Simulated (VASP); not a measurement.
# SiGe (Cmc2_1) in VASP: single point with r2SCAN

Aim: the single point of SiGe with r2SCAN.

Program: VASP 6.6.1. These are calculated values, not measurements. Logs are shortened: lines on timing, memory, paths and dates and some standing lists are left out, and cuts for length are marked.

### 1 The cell of the first run

The structure is orthorhombic, space group Cmc2_1 (No. 36). The conventional cell has a = 4.102 Å, b = 6.766 Å, c = 6.448 Å, α = 90.00°, β = 90.00°, γ = 90.00°. Within 3.2 Å of Ge (site symmetry m) lie 4 Si at 2.42 to 2.46 Å. Si (site symmetry m) has 4 Ge at 2.42 to 2.46 Å within 3.2 Å.

### 2 Single point, r2SCAN (uniaxial x strain +5.0%)

POSCAR

```
SiGe
1.0
    4.1017591682      0.0000000000      0.0000000000
   -2.0508795841      3.3830739427      0.0000000000
    0.0000000000      0.0000000000      6.4478110294
Ge Si
2 2
Direct
    0.3309201470      0.6618402939     -0.0009763820
    0.6690798530      0.3381597061      0.4990236180
    0.3314854329      0.6629708658      0.3759763820
    0.6685145671      0.3370291342      0.8759763820
```

INCAR.step1

```
SYSTEM = SiGe
PREC = Accurate
ENCUT = 520
ISMEAR = -1
SIGMA = 0.02
LREAL = .False.
LASPH = .True.
NELM = 60
NBANDS = 26
GGA = PE
ALGO = Normal
EDIFF = 1E-4
LWAVE = .True.
LCHARG = .False.
```

INCAR.step2

```
SYSTEM = SiGe
PREC = Accurate
ENCUT = 520
EDIFF = 1E-6
ISMEAR = -1
SIGMA = 0.02
LREAL = .False.
LASPH = .True.
NELM = 60
ALGO = Normal
ISIF = 2
LWAVE = .False.
LCHARG = .False.
METAGGA = R2SCAN
LMIXTAU = .True.
NBANDS = 26
ISTART = 1
```

KPOINTS

```
Automatic mesh
0
Gamma
  12 12 4
  0 0 0
```

Potentials or basis: VASP PAW PBE potentials, release 64 (Ge_d, Si).

Command:

```
cat potpaw_PBE.64/Ge_d/POTCAR potpaw_PBE.64/Si/POTCAR > POTCAR
cp INCAR.step1 INCAR
mpirun -np 1 vasp_std > vasp.out
cp INCAR.step2 INCAR
mpirun -np 1 vasp_std > vasp.out
```

OUTCAR:

```text
SYSTEM = SiGe
   PREC = Accurate
   ENCUT = 520
   EDIFF = 1E-6
   ISMEAR = -1
   LREAL = .False.
   LASPH = .True.
   NELM = 60
   ISIF = 2
   METAGGA = R2SCAN
   ISTART = 1

 ion  position               nearest neighbor table
   1  0.331  0.662  0.999-   4 2.42   3 2.43   4 2.46   4 2.46
   2  0.669  0.338  0.499-   3 2.42   4 2.43   3 2.46   3 2.46
   3  0.331  0.663  0.376-   2 2.42   1 2.43   2 2.46   2 2.46
   4  0.669  0.337  0.876-   1 2.42   2 2.43   1 2.46   1 2.46

  Warning from LATTYP: Monoclinic adjustment (A1->A3, A2->A1, A3->A2)!
  LATTYP: Found a base centered orthorhombic cell.
 ALAT       =     4.1017591682
 B/A-ratio  =     1.6495721977
 C/A-ratio  =     1.5719623618

  Lattice vectors:

 A1 = (   2.0508795841,  -3.3830739427,   0.0000000000)
 A2 = (   2.0508795841,   3.3830739427,   0.0000000000)
 A3 = (   0.0000000000,   0.0000000000,   6.4478110294)

Analysis of symmetry for initial positions (statically):
=====================================================================
 Subroutine PRICEL returns:
 Original cell was already a primitive cell.

 Routine SETGRP: Setting up the symmetry group for a
 base centered orthorhombic supercell.

 Subroutine GETGRP returns: Found  4 space group operations
 (whereof  2 operations were pure point group operations)
 out of a pool of  8 trial point group operations.

The static configuration has the point symmetry C_1h.
 The point group associated with its full space group is C_2v.

Analysis of symmetry for dynamics (positions and initial velocities):
=====================================================================
 Subroutine PRICEL returns:
 Original cell was already a primitive cell.

 Routine SETGRP: Setting up the symmetry group for a
 base centered orthorhombic supercell.

 Subroutine GETGRP returns: Found  4 space group operations
 (whereof  2 operations were pure point group operations)
 out of a pool of  8 trial point group operations.

The dynamic configuration has the point symmetry C_1h.
 The point group associated with its full space group is C_2v.

 Subroutine INISYM returns: Found  4 space group operations
 (whereof  2 operations are pure point group operations),
 and found     1 'primitive' translations

----------------------------------------------------------------------------------------

                                     Primitive cell

  volume of cell :      89.4734

[... 85 lines left out ...]
   ICHARG =      0    charge: 1-file 2-atom 10-const
   ISPIN  =      1    spin polarized calculation?
   LNONCOLLINEAR =      F non collinear calculations
   LSORBIT =      F    spin-orbit coupling
   LASPH  =      T    aspherical Exc in radial PAW
   ENCUT  =  520.0 eV  38.22 Ry    6.18 a.u.   7.63  7.36 11.99*2*pi/ulx,y,z
   NELM   =     60;   NELMIN=  2; NELMDL=  0     # of ELM steps
   EDIFF  = 0.1E-05   stopping-criterion for ELM
   LREAL  =      F    real-space projection
   EDIFFG = 0.1E-04   stopping-criterion for IOM
   NSW    =      0    number of steps for IOM
   IBRION =     -1    ionic relax: 0-MD 1-quasi-New 2-CG
   NFREE  =      0    steps in history (QN), initial steepest desc. (CG)
   ISIF   =      2    stress and relaxation
   ISYM   =      2    0-nonsym 1-usesym 2-fastsym
   POTIM  = 0.5000    time-step for ionic-motion
   TEBEG  =    0.0;   TEEND  =   0.0 temperature during run
   PSTRESS=    0.0 pullay stress
   NELECT =      36.0000    total number of electrons
   NUPDOWN=      -1.0000    fix difference up-down
   EMIN   =  10.00;   EMAX   =-10.00  energy-range for DOS
   EFERMI =   0.00;   METHOD = LEGACY
   ISMEAR =    -1;   SIGMA  =   0.02  broadening in eV -4-tet -1-fermi 0-gaus
   EFERMI_NEDOS =   21; number of points for ismear=-14 and -15
   IALGO  =     38    algorithm
   IMIX   =      4    mixing-type and parameters
     AMIX     =   0.40;   BMIX     =  1.00
     AMIX_MAG =   1.60;   BMIX_MAG =  1.00
  volume/ion in A,a.u.               =      22.37       150.95
  Fermi-wavevector in a.u.,A,eV,Ry     =   1.208586  2.283897 19.873771  1.460681
  Thomas-Fermi vector in A             =   2.344190
   LORBIT       =      0    0 simple, 1 ext, 2 COOP (PROOUT), +10 PAW based schemes
   METAGGA = R2SCAN    functional components
   LHFCALC =     F    Hartree Fock is set to
   AEXX    =    0.0000 exact exchange contribution
   IVDW    =     0    specifies the selected vdW correction
   LEPSILON=     F    determine dielectric tensor
   LRPA    =     F    only Hartree local field effects (RPA)
 non-spin polarized calculation
  energy-cutoff  :      520.00
  volume of cell :       89.47
 maximum number of plane-waves:      2436
   NGX = 15   NGY = 15   NGZ = 23

 number of electron      35.9999991 magnetization

 Free energy of the ion-electron system (eV)
  ---------------------------------------------------
  ext. energy  EPLUGINS =         0.00000000
  ---------------------------------------------------
  free energy    TOTEN  =       -45.06432535 eV

  energy without entropy =      -45.06426848  energy(sigma->0) =      -45.06429692

 E-fermi :   5.1509     XC(G=0): -10.1481

 val. band max:        5.1115898150   @ k =   0.0000   0.0000   0.0000
 cond. band min:       5.1949631666   @ k =   0.0000   0.5000   0.0000
 fundamental gap:      0.0833733515
 Fermi energy:         5.1509447934

 k-point     1 :       0.0000    0.0000    0.0000
  band No.  band energies     occupation
      1     -20.2027      2.00000
      2     -20.2021      2.00000
      3     -20.2003      2.00000
      4     -20.1982      2.00000
      5     -20.1972      2.00000
      6     -20.1962      2.00000
[... 685 lines left out ...]
     25      12.2548      0.00000
     26      12.5058      0.00000

 [... further k-points ...]
[... 5 lines left out ...]
  --------------------------------------------------------------------------------------
  -------------------------------------------------------------------------------------
  Total       -4.4247058     -1.1494112     -0.5428757      0.0000000      0.0000000      0.0000000
  in kB      -79.2320759    -20.5822133     -9.7211371      0.0000000      0.0000000      0.0000000
  external PRESSURE =     -36.5118087 kB  Pullay stress =       0.0000000 kB

 VOLUME and BASIS-vectors are now :
 -----------------------------------------------------------------------------
  energy-cutoff  :      520.00
  volume of cell :       89.47
      direct lattice vectors                 reciprocal lattice vectors
     4.101759168  0.000000000  0.000000000     0.243797834  0.147794582  0.000000000
    -2.050879584  3.383073943  0.000000000     0.000000000  0.295589164  0.000000000
     0.000000000  0.000000000  6.447811029     0.000000000  0.000000000  0.155091394

 POSITION                                       TOTAL-FORCE (eV/Angst)
 -----------------------------------------------------------------------------------
      0.00000      2.23905      6.44152         0.000000     -0.006153      0.003381
      2.05088      1.14402      3.21761        -0.000000      0.006153      0.003381
      0.00000      2.24288      2.42422         0.000000      0.000371     -0.003381
      2.05088      1.14019      5.64813         0.000000     -0.000371     -0.003381
 -----------------------------------------------------------------------------------
    total drift:                               -0.000000      0.000000      0.008692

  FREE ENERGIE OF THE ION-ELECTRON SYSTEM (eV)
  ---------------------------------------------------
  free  energy   TOTEN  =       -45.0643253518 eV

  energy  without entropy=      -45.0642684826  energy(sigma->0) =      -45.06429692
```

OUTCAR.step1:

```text
SYSTEM = SiGe
   PREC = Accurate
   ENCUT = 520
   ISMEAR = -1
   LREAL = .False.
   LASPH = .True.
   NELM = 60
[... 927 lines left out ...]
      2.05088      1.14402      3.21761         0.000000      0.030279     -0.020553
      0.00000      2.24288      2.42422        -0.000000     -0.027021      0.020553
      2.05088      1.14019      5.64813         0.000000      0.027021      0.020553
 -----------------------------------------------------------------------------------
    total drift:                                0.000000      0.000001     -0.000897

  FREE ENERGIE OF THE ION-ELECTRON SYSTEM (eV)
  ---------------------------------------------------
  free  energy   TOTEN  =       -19.6724181783 eV

  energy  without entropy=      -19.6723362143  energy(sigma->0) =      -19.67237720
```

It took 20 min on 1 thread of AMD EPYC 7R43 (Zen 3), shared host; peak memory 0.35 GiB.

Results:

| Quantity | Value |
| --- | --- |
| Free energy | -45.0643 eV |
| Pressure | -3.7 GPa |
| Largest force | 0.007 eV/Å |
| Band gap on the k mesh | 0.08 eV, indirect (least direct gap 0.12 eV) |

Forces on the atoms (eV/Å):
```
Ge   0.000 -0.006  0.003
Ge   0.000  0.006  0.003
Si   0.000  0.000 -0.003
Si   0.000  0.000 -0.003
```

Stress tensor (GPa, compression positive):
```
-7.92  0.00  0.00
 0.00 -2.06  0.00
 0.00  0.00 -0.97
```

Caveat: the cell differs from its parent crystal (uniaxial x strain +5.0%); the PAW data sets were made with another functional, which shifts forces and pressure a little. A k mesh can miss the band edges.
